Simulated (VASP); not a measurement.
Cd: single point with PBE

Crystal: Cd.

```xyz
2
Lattice="3.0148 0.0000 0.0000 -1.5074 2.6109 0.0000 0.0000 0.0000 5.8276" Properties=species:S:1:pos:R:3 pbc="T T T"
Cd    0.0000    1.7406    1.4569
Cd    1.5074    0.8703    4.3707
```

- Program: VASP 6.6.1
- Task: single point
- Functional: PBE
- Potentials or basis: VASP PAW PBE potentials, release 64 (Cd)
- Cutoff: 500 eV
- k mesh: 12 × 12 × 6
- Occupations: gaussian, width 0.15 eV
- Spin: no spin polarisation

```yaml
Pressure: 0.3 GPa
Band_gap_on_the_k_mesh: zero (bands 12 and 13 overlap by 3.99 eV)
```

Stress tensor (GPa, compression positive):
```
-0.12  0.00  0.00
 0.00 -0.12  0.00
 0.00  0.00  1.08
```

Levels at points of the mesh, in eV from the Fermi level:
```csv
k point,band 10,band 11,band 12,band 13,band 14,band 15
"(0.00, 0.00, 0.00)",-8.49,-8.49,-3.36,-2.89,9.54,13.66
"(0.50, 0.00, 0.00)",-8.20,-2.15,-1.76,1.71,2.72,2.95
"(0.00, 0.00, 0.50)",-8.57,-7.13,-7.13,3.14,3.14,14.68
"(0.50, 0.00, 0.50)",-8.21,-1.39,-1.39,-0.02,-0.02,7.52
```

It took 31 s on 1 thread of Intel(R) Xeon(R) Platinum 8259CL CPU @ 2.50GHz (Skylake/Cascade Lake), on a shared host, peak memory 0.2 GiB.
